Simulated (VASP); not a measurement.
# RbLaS (P1) in VASP: single point with r2SCAN

Aim: the single point of RbLaS with r2SCAN.

All numbers are computed with VASP 6.6.1; they aren't measurements. Logs are shortened: lines on timing, memory, paths and dates and some standing lists are left out, and cuts for length are marked.

## (1) The cell of the first run

The typed cell holds 3 atoms: a = 4.217 Å, b = 4.430 Å, c = 7.797 Å, α = 72.68°, β = 105.30°, γ = 120.21°.

## (2) Single point, r2SCAN

Input file POSCAR:

```
RbLaS
1.0
    4.2166950000     -0.0680060000      0.0262920000
   -2.1672430000      3.8635930000      0.0395850000
   -2.0812010000      1.4188650000      7.3784800000
La S Rb
1 1 1
Direct
    0.4584580000      0.5172520000      0.4941580000
    0.2060700000      0.7963120000      0.7391050000
    0.0142580000      0.9882260000      0.0002070000
```

Input file INCAR.step1:

```
SYSTEM = RbLaS
PREC = Accurate
ENCUT = 440
ISMEAR = -1
SIGMA = 0.1
LREAL = .False.
LASPH = .True.
NELM = 200
NBANDS = 20
GGA = PE
ALGO = Normal
EDIFF = 1E-5
LWAVE = .True.
LCHARG = .False.
GGA_COMPAT = .False.
LMAXMIX = 6
```

Input file INCAR.step2:

```
SYSTEM = RbLaS
PREC = Accurate
ENCUT = 440
EDIFF = 1E-6
ISMEAR = -1
SIGMA = 0.1
LREAL = .False.
LASPH = .True.
NELM = 200
ALGO = Normal
ISIF = 2
LWAVE = .False.
LCHARG = .False.
METAGGA = R2SCAN
LMIXTAU = .True.
NBANDS = 20
ISTART = 1
GGA_COMPAT = .False.
LMAXMIX = 6
```

Input file KPOINTS:

```
Automatic mesh
0
Gamma
  5 5 3
  0 0 0.5
```

Potentials or basis: VASP PAW PBE potentials, release 64 (La, S, Rb_sv).

Started as:

```bash
> cat potpaw_PBE.64/La/POTCAR potpaw_PBE.64/S/POTCAR potpaw_PBE.64/Rb_sv/POTCAR > POTCAR
> cp INCAR.step1 INCAR
> mpirun -np 1 vasp_std > vasp.out
> cp INCAR.step2 INCAR
> mpirun -np 1 vasp_std > vasp.out
```

OUTCAR:

```text
SYSTEM = RbLaS
   PREC = Accurate
   ENCUT = 440
   EDIFF = 1E-6
   ISMEAR = -1
   LREAL = .False.
   LASPH = .True.
   NELM = 200
   ISIF = 2
   METAGGA = R2SCAN
   ISTART = 1

 ion  position               nearest neighbor table
   1  0.458  0.517  0.494-   2 3.00   2 3.07   2 3.18   3 4.25   3 4.31   3 4.44   3 4.53   3 4.58
                             3 4.66
   2  0.206  0.796  0.739-   3 2.85   1 3.00   1 3.07   1 3.18   3 3.31   3 3.35
   3  0.014  0.988  0.000-   2 2.85   2 3.31   2 3.35   1 4.25   1 4.31   1 4.44   1 4.53   1 4.58
                             1 4.66

  LATTYP: Found a triclinic cell.
 ALAT       =     4.4301083579
 B/A-ratio  =     0.9519688851
 C/A-ratio  =     1.7462003230
 COS(alpha) =     0.0221312365
 COS(beta)  =     0.2725769341
 COS(gamma) =     0.5031421476

  Lattice vectors:

 A1 = (   2.1672430000,  -3.8635930000,  -0.0395850000)
 A2 = (   4.2166950000,  -0.0680060000,   0.0262920000)
 A3 = (   0.0860420000,  -2.4447280000,   7.3388950000)

Analysis of symmetry for initial positions (statically):
=====================================================================
 Subroutine PRICEL returns:
 Original cell was already a primitive cell.

 Routine SETGRP: Setting up the symmetry group for a
 triclinic supercell.

 Subroutine GETGRP returns: Found  1 space group operations
 (whereof  1 operations were pure point group operations)
 out of a pool of  2 trial point group operations.

The static configuration has the point symmetry C_1 .

Analysis of symmetry for dynamics (positions and initial velocities):
=====================================================================
 Subroutine PRICEL returns:
 Original cell was already a primitive cell.

 Routine SETGRP: Setting up the symmetry group for a
 triclinic supercell.

 Subroutine GETGRP returns: Found  1 space group operations
 (whereof  1 operations were pure point group operations)
 out of a pool of  2 trial point group operations.

The dynamic configuration has the point symmetry C_1 .

 Subroutine INISYM returns: Found  1 space group operations
 (whereof  1 operations are pure point group operations),
 and found     1 'primitive' translations

----------------------------------------------------------------------------------------

                                     Primitive cell

  volume of cell :     119.0190

  direct lattice vectors                    reciprocal lattice vectors
     4.216695000 -0.068006000  0.026292000     0.239048109  0.133664110  0.041723477
    -2.167243000  3.863593000  0.039585000     0.004529407  0.261870009 -0.049079429
    -2.081201000  1.418865000  7.378480000    -0.000876109 -0.001881203  0.135643902

  length of vectors
     4.217325315  4.430108358  7.796572491     0.277039602  0.266468024  0.135659775

  position of ions in fractional coordinates (direct lattice)
     0.458458000  0.517252000  0.494158000
     0.206070000  0.796312000  0.739105000
     0.014258000  0.988226000  0.000207000

  ion indices of the primitive-cell ions
   primitive index   ion index
                 1           1
                 2           2
                 3           3

----------------------------------------------------------------------------------------

 KPOINTS: Automatic mesh

Automatic generation of k-mesh.
 Grid dimensions read from file:
 generate k-points for:    5    5    3

 Generating k-lattice:

  Cartesian coordinates                     Fractional coordinates (reciprocal lattice)
     0.047809622  0.026732822  0.008344695     0.200000000  0.000000000  0.000000000
     0.000905881  0.052374002 -0.009815886     0.000000000  0.200000000  0.000000000
    -0.000292036 -0.000627068  0.045214634     0.000000000  0.000000000  0.333333333

  Length of vectors
     0.055407920  0.053293605  0.045219925

  Shift w.r.t. Gamma in fractional coordinates (k-lattice)
     0.000000000  0.000000000  0.500000000

 Subroutine IBZKPT returns following result:
 ===========================================

 Found     38 irreducible k-points:

 Following reciprocal coordinates:
            Coordinates               Weight
  0.000000  0.000000  0.166667      2.000000
  0.200000 -0.000000  0.166667      2.000000
  0.400000  0.000000  0.166667      2.000000
 -0.400000  0.000000  0.166667      2.000000
 -0.200000 -0.000000  0.166667      2.000000
 -0.000000  0.200000  0.166667      2.000000
[... 16 lines left out ...]
  0.400000 -0.200000  0.166667      2.000000
 -0.400000 -0.200000  0.166667      2.000000
 [... further k-points ...]
   k-points           NKPTS =     38   k-points in BZ     NKDIM =     38   number of bands    NBANDS=     20
   number of dos      NEDOS =    301   number of ions     NIONS =      3
   total plane-waves  NPLWV =  48600
   dimension x,y,z NGX =    30 NGY =   30 NGZ =   54
   dimension x,y,z NGXF=    60 NGYF=   60 NGZF=  108
   ions per type =               1   1   1
   NGX,Y,Z   is equivalent  to a cutoff of  11.83, 11.26, 11.51 a.u.
   NGXF,Y,Z  is equivalent  to a cutoff of  23.65, 22.52, 23.03 a.u.
 SYSTEM =  RbLaS
   PREC   = accura    normal or accurate (medium, high low for compatibility)
   ISTART =      1    job   : 0-new  1-cont  2-samecut
   ICHARG =      0    charge: 1-file 2-atom 10-const
   ISPIN  =      1    spin polarized calculation?
   LNONCOLLINEAR =      F non collinear calculations
   LSORBIT =      F    spin-orbit coupling
   LASPH  =      T    aspherical Exc in radial PAW
   ENCUT  =  440.0 eV  32.34 Ry    5.69 a.u.   7.21  7.58 13.33*2*pi/ulx,y,z
   NELM   =    200;   NELMIN=  2; NELMDL=  0     # of ELM steps
   EDIFF  = 0.1E-05   stopping-criterion for ELM
   LREAL  =      F    real-space projection
   EDIFFG = 0.1E-04   stopping-criterion for IOM
   NSW    =      0    number of steps for IOM
   IBRION =     -1    ionic relax: 0-MD 1-quasi-New 2-CG
   NFREE  =      0    steps in history (QN), initial steepest desc. (CG)
   ISIF   =      2    stress and relaxation
   ISYM   =      2    0-nonsym 1-usesym 2-fastsym
   POTIM  = 0.5000    time-step for ionic-motion
   TEBEG  =    0.0;   TEEND  =   0.0 temperature during run
   PSTRESS=    0.0 pullay stress
   NELECT =      26.0000    total number of electrons
   NUPDOWN=      -1.0000    fix difference up-down
   EMIN   =  10.00;   EMAX   =-10.00  energy-range for DOS
   EFERMI =   0.00;   METHOD = LEGACY
   ISMEAR =    -1;   SIGMA  =   0.10  broadening in eV -4-tet -1-fermi 0-gaus
   EFERMI_NEDOS =   21; number of points for ismear=-14 and -15
   IALGO  =     38    algorithm
   IMIX   =      4    mixing-type and parameters
     AMIX     =   0.40;   BMIX     =  1.00
     AMIX_MAG =   1.60;   BMIX_MAG =  1.00
  volume/ion in A,a.u.               =      39.67       267.73
  Fermi-wavevector in a.u.,A,eV,Ry     =   0.985963  1.863199 13.226527  0.972122
  Thomas-Fermi vector in A             =   2.117308
   LORBIT       =      0    0 simple, 1 ext, 2 COOP (PROOUT), +10 PAW based schemes
   METAGGA = R2SCAN    functional components
   LHFCALC =     F    Hartree Fock is set to
   AEXX    =    0.0000 exact exchange contribution
   IVDW    =     0    specifies the selected vdW correction
   LEPSILON=     F    determine dielectric tensor
   LRPA    =     F    only Hartree local field effects (RPA)
 non-spin polarized calculation
  energy-cutoff  :      440.00
  volume of cell :      119.02
 maximum number of plane-waves:      2514
 NGX is ok and might be reduce to    30
   NGX = 15   NGY = 15   NGZ = 27

 number of electron      25.9999999 magnetization

 Free energy of the ion-electron system (eV)
  ---------------------------------------------------
  ext. energy  EPLUGINS =         0.00000000
  ---------------------------------------------------
  free energy    TOTEN  =       -54.68654724 eV

  energy without entropy =      -54.56262622  energy(sigma->0) =      -54.62458673

 E-fermi :   3.7716     XC(G=0):  -8.3726

 val. band max:        3.7491035926   @ k =   0.0000  -0.4000   0.1667
 cond. band min:       3.7929650394   @ k =   0.4000   0.2000   0.5000
 fundamental gap:      0.0438614467
 Fermi energy:         3.7715663914

 k-point     1 :       0.0000    0.0000    0.1667
  band No.  band energies     occupation
      1     -31.3818      2.00000
      2     -25.0017      2.00000
      3     -14.7129      2.00000
      4     -14.4205      2.00000
      5     -14.3841      2.00000
      6      -9.8491      2.00000
[... 12 lines left out ...]
     19       5.0099      0.00001
     20       5.1380      0.00000

 k-point     2 :       0.2000   -0.0000    0.1667
  band No.  band energies     occupation
      1     -31.3722      2.00000
      2     -24.9918      2.00000
      3     -14.6836      2.00000
      4     -14.5190      2.00000
      5     -14.4436      2.00000
      6      -9.8098      2.00000
[... 12 lines left out ...]
     19       4.9864      0.00001
     20       5.0723      0.00000

 k-point     3 :       0.4000    0.0000    0.1667
  band No.  band energies     occupation
      1     -31.3566      2.00000
      2     -24.9757      2.00000
      3     -14.7384      2.00000
      4     -14.6088      2.00000
      5     -14.4942      2.00000
      6      -9.7726      2.00000
[... 12 lines left out ...]
     19       4.9916      0.00001
     20       5.0583      0.00001

 k-point     4 :      -0.4000    0.0000    0.1667
  band No.  band energies     occupation
      1     -31.3566      2.00000
      2     -24.9757      2.00000
      3     -14.7382      2.00000
      4     -14.6090      2.00000
      5     -14.4942      2.00000
      6      -9.7749      2.00000
[... 12 lines left out ...]
     19       4.9900      0.00001
     20       5.0581      0.00001

 k-point     5 :      -0.2000   -0.0000    0.1667
  band No.  band energies     occupation
      1     -31.3722      2.00000
      2     -24.9917      2.00000
      3     -14.6840      2.00000
      4     -14.5189      2.00000
      5     -14.4436      2.00000
      6      -9.8074      2.00000
[... 12 lines left out ...]
     19       4.9690      0.00001
     20       5.0722      0.00000

 k-point     6 :      -0.0000    0.2000    0.1667
  band No.  band energies     occupation
      1     -31.3747      2.00000
      2     -24.9942      2.00000
      3     -14.6883      2.00000
      4     -14.5321      2.00000
      5     -14.4040      2.00000
      6      -9.8185      2.00000
[... 12 lines left out ...]
     19       4.9851      0.00001
     20       5.0204      0.00001

 k-point     7 :       0.2000    0.2000    0.1667
  band No.  band energies     occupation
      1     -31.3625      2.00000
      2     -24.9818      2.00000
      3     -14.6896      2.00000
      4     -14.6097      2.00000
      5     -14.4838      2.00000
      6      -9.7739      2.00000
[... 12 lines left out ...]
     19       4.9832      0.00001
     20       5.0422      0.00001
[... 277 lines left out ...]
 k-point    20 :      -0.2000   -0.4000    0.1667
  band No.  band energies     occupation
      1     -31.3577      2.00000
      2     -24.9764      2.00000
      3     -14.7203      2.00000
      4     -14.6031      2.00000
      5     -14.5299      2.00000
      6      -9.7863      2.00000
[... 12 lines left out ...]
     19       4.9898      0.00001
     20       5.0423      0.00001

 k-point    21 :       0.0000   -0.2000    0.1667
  band No.  band energies     occupation
      1     -31.3747      2.00000
      2     -24.9943      2.00000
      3     -14.6868      2.00000
      4     -14.5321      2.00000
      5     -14.4040      2.00000
      6      -9.8261      2.00000
[... 12 lines left out ...]
     19       4.9840      0.00001
     20       5.0168      0.00001

 k-point    22 :       0.2000   -0.2000    0.1667
  band No.  band energies     occupation
      1     -31.3734      2.00000
      2     -24.9925      2.00000
      3     -14.6869      2.00000
      4     -14.5118      2.00000
      5     -14.4337      2.00000
      6      -9.8335      2.00000
[... 12 lines left out ...]
     19       4.9834      0.00001
     20       5.0788      0.00000

 k-point    23 :       0.4000   -0.2000    0.1667
  band No.  band energies     occupation
      1     -31.3604      2.00000
      2     -24.9790      2.00000
      3     -14.6866      2.00000
      4     -14.6153      2.00000
      5     -14.4954      2.00000
      6      -9.7986      2.00000
[... 12 lines left out ...]
     19       4.9863      0.00001
     20       5.0476      0.00001

 k-point    24 :      -0.4000   -0.2000    0.1667
  band No.  band energies     occupation
      1     -31.3536      2.00000
      2     -24.9723      2.00000
      3     -14.7299      2.00000
      4     -14.6026      2.00000
      5     -14.5551      2.00000
      6      -9.7672      2.00000
[... 12 lines left out ...]
     19       4.9832      0.00001
     20       5.0646      0.00000

 [... further k-points ...]

------------------------ aborting loop because EDIFF is reached ----------------------------------------

  FORCE on cell =-STRESS in cart. coord.  units (eV):
  Direction    XX          YY          ZZ          XY          YZ          ZX
  --------------------------------------------------------------------------------------
  -------------------------------------------------------------------------------------
  Total       -0.4630658     -2.0395784      0.9107918     -0.5007324      0.6724544     -1.4529556
  in kB       -6.2335704    -27.4558268     12.2606422     -6.7406193      9.0522586    -19.5589920
  external PRESSURE =      -7.1429184 kB  Pullay stress =       0.0000000 kB

 VOLUME and BASIS-vectors are now :
 -----------------------------------------------------------------------------
  energy-cutoff  :      440.00
  volume of cell :      119.02
      direct lattice vectors                 reciprocal lattice vectors
     4.216695000 -0.068006000  0.026292000     0.239048109  0.133664110  0.041723477
    -2.167243000  3.863593000  0.039585000     0.004529407  0.261870009 -0.049079429
    -2.081201000  1.418865000  7.378480000    -0.000876109 -0.001881203  0.135643902

 POSITION                                       TOTAL-FORCE (eV/Angst)
 -----------------------------------------------------------------------------------
     -0.21628      2.66842      3.67866         0.034677      0.011736      1.354540
     -2.39509      4.11130      5.49041         0.686378     -0.472571     -1.833116
     -2.08204      3.81743      0.04102        -0.721056      0.460835      0.478576
 -----------------------------------------------------------------------------------
    total drift:                               -0.001066     -0.000218      0.002619

  FREE ENERGIE OF THE ION-ELECTRON SYSTEM (eV)
  ---------------------------------------------------
  free  energy   TOTEN  =       -54.6865472418 eV

  energy  without entropy=      -54.5626262188  energy(sigma->0) =      -54.62458673
```

Wall time 5.8 min (1 thread of Intel Xeon (Emerald Rapids), shared host); peak memory 0.29 GiB.

What came out:

```yaml
Free_energy: -54.6865 eV
Pressure: -0.7 GPa
Largest_force: 2.014 eV/Å
Band_gap_on_the_k_mesh: zero (bands 13 and 14 overlap by 0.15 eV)
```

Forces in eV/Å, atoms in the order of the input:
```
La   0.035  0.012  1.355
S    0.686 -0.473 -1.833
Rb  -0.721  0.461  0.479
```

Stress tensor (GPa, compression positive):
```
-0.62 -0.67 -1.96
-0.67 -2.75  0.91
-1.96  0.91  1.23
```

Caveat: the PAW data sets were made with another functional, which shifts forces and pressure a little; spin-orbit coupling is left out, which moves the levels of the heavy elements.

The gap in the log of VASP goes by the Fermi energy; the results here count the filled bands.